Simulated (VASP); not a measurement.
# CaO (Fm-3m) in VASP: further runs

The runs below take CaO through single point, with PBE.

Program: VASP 6.6.1. These are calculated values, not measurements. Logs are shortened: lines on timing, memory, paths and dates and some standing lists are left out, and cuts for length are marked.

### 1 The cell of the first run

Symmetry: Fm-3m, No. 225, cubic system. The conventional cell has a = 4.874 Å, b = 4.874 Å, c = 4.874 Å, α = 90.00°, β = 90.00°, γ = 90.00°. Within 3.2 Å of Ca (site symmetry m-3m) lie 6 O at 2.44 Å. O (site symmetry m-3m) has 6 Ca at 2.44 Å within 3.2 Å.

### 2 Single point, PBE

The input, INCAR:

```
SYSTEM = CaO
ALGO = Normal
EDIFF = 1E-6
ENCUT = 600
GGA = PE
GGA_COMPAT = .FALSE.
ISIF = 2
ISMEAR = 0
LASPH = .TRUE.
LCHARG = .TRUE.
LELF = .TRUE.
LREAL = .FALSE.
LVHAR = .TRUE.
LWAVE = .FALSE.
NBANDS = 15
NELM = 120
PREC = Accurate
SIGMA = 0.01
```

The input, KPOINTS:

```
k-points
0
G
  3 3 3
  0 0 0
```

The input, POSCAR:

```
CaO
1.0
    0.0000000000      2.4371549459      2.4371549459
    2.4371549459      0.0000000000      2.4371549459
    2.4371549459      2.4371549459      0.0000000000
Ca O
1 1
Direct
    0.0000000000      0.0000000000      0.0000000000
    0.5000000000      0.5000000000      0.5000000000
```

Potentials or basis: VASP PAW PBE potentials, release 64 (Ca_sv, O).

Launch:

```
$ cat potpaw_PBE.64/Ca_sv/POTCAR potpaw_PBE.64/O/POTCAR > POTCAR
$ mpirun -np 1 vasp_std > vasp.out
```

OUTCAR:

```text
SYSTEM = CaO
   EDIFF = 1E-6
   ENCUT = 600
   GGA = PE
   ISIF = 2
   ISMEAR = 0
   LASPH = .TRUE.
   LREAL = .FALSE.
   NELM = 120
   PREC = Accurate

 ion  position               nearest neighbor table
   1  0.000  0.000  0.000-   2 2.44   2 2.44   2 2.44   2 2.44   2 2.44   2 2.44
   2  0.500  0.500  0.500-   1 2.44   1 2.44   1 2.44   1 2.44   1 2.44   1 2.44

  LATTYP: Found a face centered cubic cell.
 ALAT       =     4.8743098918

  Lattice vectors:

 A1 = (   0.0000000000,   2.4371549459,   2.4371549459)
 A2 = (   2.4371549459,   0.0000000000,   2.4371549459)
 A3 = (   2.4371549459,   2.4371549459,   0.0000000000)

Analysis of symmetry for initial positions (statically):
=====================================================================
 Subroutine PRICEL returns:
 Original cell was already a primitive cell.

 Routine SETGRP: Setting up the symmetry group for a
 face centered cubic supercell.

 Subroutine GETGRP returns: Found 48 space group operations
 (whereof 48 operations were pure point group operations)
 out of a pool of 48 trial point group operations.

The static configuration has the point symmetry O_h .

Analysis of symmetry for dynamics (positions and initial velocities):
=====================================================================
 Subroutine PRICEL returns:
 Original cell was already a primitive cell.

 Routine SETGRP: Setting up the symmetry group for a
 face centered cubic supercell.

 Subroutine GETGRP returns: Found 48 space group operations
 (whereof 48 operations were pure point group operations)
 out of a pool of 48 trial point group operations.

The dynamic configuration has the point symmetry O_h .

 Subroutine INISYM returns: Found 48 space group operations
 (whereof 48 operations are pure point group operations),
 and found     1 'primitive' translations

----------------------------------------------------------------------------------------

                                     Primitive cell

  volume of cell :      28.9521

  direct lattice vectors                    reciprocal lattice vectors
     0.000000000  2.437154946  2.437154946    -0.205157247  0.205157247  0.205157247
     2.437154946  0.000000000  2.437154946     0.205157247 -0.205157247  0.205157247
     2.437154946  2.437154946  0.000000000     0.205157247  0.205157247 -0.205157247

  length of vectors
     3.446657578  3.446657578  3.446657578     0.355342776  0.355342776  0.355342776

  position of ions in fractional coordinates (direct lattice)
     0.000000000  0.000000000  0.000000000
     0.500000000  0.500000000  0.500000000

  ion indices of the primitive-cell ions
   primitive index   ion index
                 1           1
                 2           2

----------------------------------------------------------------------------------------

 KPOINTS: k-points

Automatic generation of k-mesh.
 Grid dimensions read from file:
 generate k-points for:    3    3    3

 Generating k-lattice:

  Cartesian coordinates                     Fractional coordinates (reciprocal lattice)
    -0.068385749  0.068385749  0.068385749     0.333333333  0.000000000  0.000000000
     0.068385749 -0.068385749  0.068385749     0.000000000  0.333333333  0.000000000
     0.068385749  0.068385749 -0.068385749     0.000000000  0.000000000  0.333333333

  Length of vectors
     0.118447592  0.118447592  0.118447592

  Shift w.r.t. Gamma in fractional coordinates (k-lattice)
     0.000000000  0.000000000  0.000000000

 Subroutine IBZKPT returns following result:
 ===========================================

 Found      4 irreducible k-points:

 Following reciprocal coordinates:
            Coordinates               Weight
  0.000000  0.000000  0.000000      1.000000
  0.333333  0.000000  0.000000      8.000000
  0.333333  0.333333  0.000000      6.000000
 -0.333333  0.333333  0.000000     12.000000
   k-points           NKPTS =      4   k-points in BZ     NKDIM =      4   number of bands    NBANDS=     15
   number of dos      NEDOS =    301   number of ions     NIONS =      2
   total plane-waves  NPLWV =  21952
   dimension x,y,z NGX =    28 NGY =   28 NGZ =   28
   dimension x,y,z NGXF=    56 NGYF=   56 NGZF=   56
   ions per type =               1   1
   NGX,Y,Z   is equivalent  to a cutoff of  13.51, 13.51, 13.51 a.u.
   NGXF,Y,Z  is equivalent  to a cutoff of  27.01, 27.01, 27.01 a.u.
 SYSTEM =  CaO
   PREC   = accura    normal or accurate (medium, high low for compatibility)
   ISTART =      0    job   : 0-new  1-cont  2-samecut
   ICHARG =      2    charge: 1-file 2-atom 10-const
   ISPIN  =      1    spin polarized calculation?
   LNONCOLLINEAR =      F non collinear calculations
   LSORBIT =      F    spin-orbit coupling
   LASPH  =      T    aspherical Exc in radial PAW
   ENCUT  =  600.0 eV  44.10 Ry    6.64 a.u.   6.88  6.88  6.88*2*pi/ulx,y,z
   NELM   =    120;   NELMIN=  2; NELMDL= -5     # of ELM steps
   EDIFF  = 0.1E-05   stopping-criterion for ELM
   LREAL  =      F    real-space projection
   EDIFFG = 0.1E-04   stopping-criterion for IOM
   NSW    =      0    number of steps for IOM
   IBRION =     -1    ionic relax: 0-MD 1-quasi-New 2-CG
   NFREE  =      0    steps in history (QN), initial steepest desc. (CG)
   ISIF   =      2    stress and relaxation
   ISYM   =      2    0-nonsym 1-usesym 2-fastsym
   POTIM  = 0.5000    time-step for ionic-motion
   TEBEG  =    0.0;   TEEND  =   0.0 temperature during run
   PSTRESS=    0.0 pullay stress
   NELECT =      16.0000    total number of electrons
   NUPDOWN=      -1.0000    fix difference up-down
   EMIN   =  10.00;   EMAX   =-10.00  energy-range for DOS
   EFERMI =   0.00;   METHOD = LEGACY
   ISMEAR =     0;   SIGMA  =   0.01  broadening in eV -4-tet -1-fermi 0-gaus
   EFERMI_NEDOS =   21; number of points for ismear=-14 and -15
   IALGO  =     38    algorithm
   IMIX   =      4    mixing-type and parameters
     AMIX     =   0.40;   BMIX     =  1.00
     AMIX_MAG =   1.60;   BMIX_MAG =  1.00
  volume/ion in A,a.u.               =      14.48        97.69
  Fermi-wavevector in a.u.,A,eV,Ry     =   1.343451  2.538753 24.556603  1.804859
  Thomas-Fermi vector in A             =   2.471523
   LORBIT       =      0    0 simple, 1 ext, 2 COOP (PROOUT), +10 PAW based schemes
   GGA     = PE    functional components
   LHFCALC =     F    Hartree Fock is set to
   AEXX    =    0.0000 exact exchange contribution
   IVDW    =     0    specifies the selected vdW correction
   LEPSILON=     F    determine dielectric tensor
   LRPA    =     F    only Hartree local field effects (RPA)
 non-spin polarized calculation
 Gauss-broadening in eV      SIGMA  =   0.01
  energy-cutoff  :      600.00
  volume of cell :       28.95
 maximum number of plane-waves:       981
   NGX = 13   NGY = 13   NGZ = 13

 number of electron      16.0000004 magnetization

 Free energy of the ion-electron system (eV)
  ---------------------------------------------------
  ext. energy  EPLUGINS =         0.00000000
  ---------------------------------------------------
  free energy    TOTEN  =       -12.77572387 eV

  energy without entropy =      -12.77572387  energy(sigma->0) =      -12.77572387

 E-fermi :   2.2712     XC(G=0): -10.2650

 val. band max:        2.1528700994   @ k =   0.0000   0.0000   0.0000
 cond. band min:       6.2386353496   @ k =   0.3333   0.3333   0.0000
 fundamental gap:      4.0857652502
 Fermi energy:         2.2712192504

 k-point     1 :       0.0000    0.0000    0.0000
  band No.  band energies     occupation
      1     -35.7054      2.00000
      2     -16.4972      2.00000
      3     -16.4972      2.00000
      4     -16.4972      2.00000
      5     -13.2986      2.00000
      6       2.1529      2.00000
      7       2.1529      2.00000
      8       2.1529      2.00000
      9       6.5108      0.00000
     10       8.2329      0.00000
     11       8.2329      0.00000
     12       8.2329      0.00000
     13       9.6630      0.00000
     14       9.6630      0.00000
     15      16.9386      0.00000

 k-point     2 :       0.3333    0.0000    0.0000
  band No.  band energies     occupation
      1     -35.6419      2.00000
      2     -17.2338      2.00000
      3     -16.5335      2.00000
      4     -16.5335      2.00000
      5     -12.4932      2.00000
      6       0.0998      2.00000
      7       1.2682      2.00000
      8       1.2682      2.00000
      9       8.5092      0.00000
     10       9.5107      0.00000
     11       9.6593      0.00000
     12       9.6593      0.00000
     13      11.4578      0.00000
     14      11.4578      0.00000
     15      16.8252      0.00000

 k-point     3 :       0.3333    0.3333    0.0000
  band No.  band energies     occupation
      1     -35.6223      2.00000
      2     -17.0056      2.00000
      3     -16.6451      2.00000
      4     -16.6451      2.00000
      5     -12.8751      2.00000
      6       0.4889      2.00000
      7       1.7921      2.00000
      8       1.7921      2.00000
      9       6.2386      0.00000
     10       9.1597      0.00000
     11      10.4607      0.00000
     12      10.7237      0.00000
     13      10.7237      0.00000
     14      12.3321      0.00000
     15      17.7891      0.00000

 k-point     4 :      -0.3333    0.3333    0.0000
  band No.  band energies     occupation
      1     -35.6009      2.00000
      2     -17.0823      2.00000
      3     -16.8649      2.00000
      4     -16.6088      2.00000
      5     -12.6241      2.00000
      6       0.4755      2.00000
      7       1.0267      2.00000
      8       1.2328      2.00000
      9       7.9877      0.00000
     10       9.3395      0.00000
     11      10.4587      0.00000
     12      10.5738      0.00000
     13      11.9006      0.00000
     14      15.0413      0.00000
     15      15.4580      0.00000

------------------------ aborting loop because EDIFF is reached ----------------------------------------

  FORCE on cell =-STRESS in cart. coord.  units (eV):
  Direction    XX          YY          ZZ          XY          YZ          ZX
  --------------------------------------------------------------------------------------
  -------------------------------------------------------------------------------------
  Total       -0.3772352     -0.3772352     -0.3772352     -0.0000000     -0.0000000      0.0000000
  in kB      -20.8758116    -20.8758116    -20.8758116     -0.0000000     -0.0000000      0.0000000
  external PRESSURE =     -20.8758116 kB  Pullay stress =       0.0000000 kB

 VOLUME and BASIS-vectors are now :
 -----------------------------------------------------------------------------
  energy-cutoff  :      600.00
  volume of cell :       28.95
      direct lattice vectors                 reciprocal lattice vectors
     0.000000000  2.437154946  2.437154946    -0.205157247  0.205157247  0.205157247
     2.437154946  0.000000000  2.437154946     0.205157247 -0.205157247  0.205157247
     2.437154946  2.437154946  0.000000000     0.205157247  0.205157247 -0.205157247

 POSITION                                       TOTAL-FORCE (eV/Angst)
 -----------------------------------------------------------------------------------
      0.00000      0.00000      0.00000        -0.000000     -0.000000     -0.000000
      2.43715      2.43715      2.43715         0.000000      0.000000      0.000000
 -----------------------------------------------------------------------------------
    total drift:                                0.000000      0.000000      0.000000

  FREE ENERGIE OF THE ION-ELECTRON SYSTEM (eV)
  ---------------------------------------------------
  free  energy   TOTEN  =       -12.7757238732 eV

  energy  without entropy=      -12.7757238732  energy(sigma->0) =      -12.77572387
```

Wall time 7.3 s (1 thread of Intel Xeon (Emerald Rapids), shared host); peak memory 0.15 GiB.

What came out:

```yaml
Free_energy: -12.7757 eV
Pressure: -2.1 GPa
Band_gap_on_the_k_mesh: 4.09 eV (least direct gap 4.36 eV)
```

Levels at points of the mesh, in eV from the valence-band top:
```
           k point  band 5  band 6  band 7  band 8  band 9  band 10  band 11  band 12
(0.00, 0.00, 0.00)  -15.45    0.00    0.00    0.00    4.36     6.08     6.08     6.08
```

Caveat: the k points lie up to 0.74 Å⁻¹ apart; an odd mesh through Γ misses points on the zone boundary, where band edges can lie.

### 3 Single point, PBE

This run uses another cell than the first one, of 13.92 Å³/atom.

The input, INCAR:

```
  PREC = Accurate
  ENCUT = 600
  EDIFF = 1E-6
  ISMEAR = 0
  SIGMA = 0.01
  LREAL = F
  LASPH = T
  NELM = 120
  ALGO = Normal
  ISIF = 2
  LWAVE = F
  LCHARG = T
  GGA = PE
  LELF = T
  LVHAR = T
  NBANDS = 15
  GGA_COMPAT = F
```

The input, KPOINTS:

```
regular mesh
0
Gamma
  4 4 4
```

The input, POSCAR:

```
CaO
1.0
    0.0000000000      2.4055000000      2.4055000000
    2.4055000000      0.0000000000      2.4055000000
    2.4055000000      2.4055000000      0.0000000000
Ca O
1 1
Direct
    0.0000000000      0.0000000000      0.0000000000
    0.5000000000      0.5000000000      0.5000000000
```

Potentials or basis: VASP PAW PBE potentials, release 64 (Ca_sv, O).

Launch:

```
$ cat potpaw_PBE.64/Ca_sv/POTCAR potpaw_PBE.64/O/POTCAR > POTCAR
$ mpirun -np 1 vasp_std > vasp.out
```

It took 6 s on 1 thread of Intel Xeon 8481C, shared host; peak memory 0.15 GiB.

The run converged. Its results:

```
Free energy            : -12.8005 eV
Pressure               : 1.8 GPa
Band gap on the k mesh : 3.63 eV (least direct gap 4.01 eV)
```

Levels at points of the mesh, in eV from the valence-band top:
```
           k point  band 5  band 6  band 7  band 8  band 9  band 10  band 11  band 12
(0.00, 0.00, 0.00)  -15.53    0.00    0.00    0.00    4.69     6.21     6.21     6.21
(0.50, 0.00, 0.00)  -14.34   -2.63   -1.20   -1.20    7.03     8.33     8.33     8.48
(0.50, 0.50, 0.00)  -15.29   -1.30   -0.38   -0.38    3.63     8.02     8.87     9.51
```

Caveat: the k points lie up to 0.57 Å⁻¹ apart.
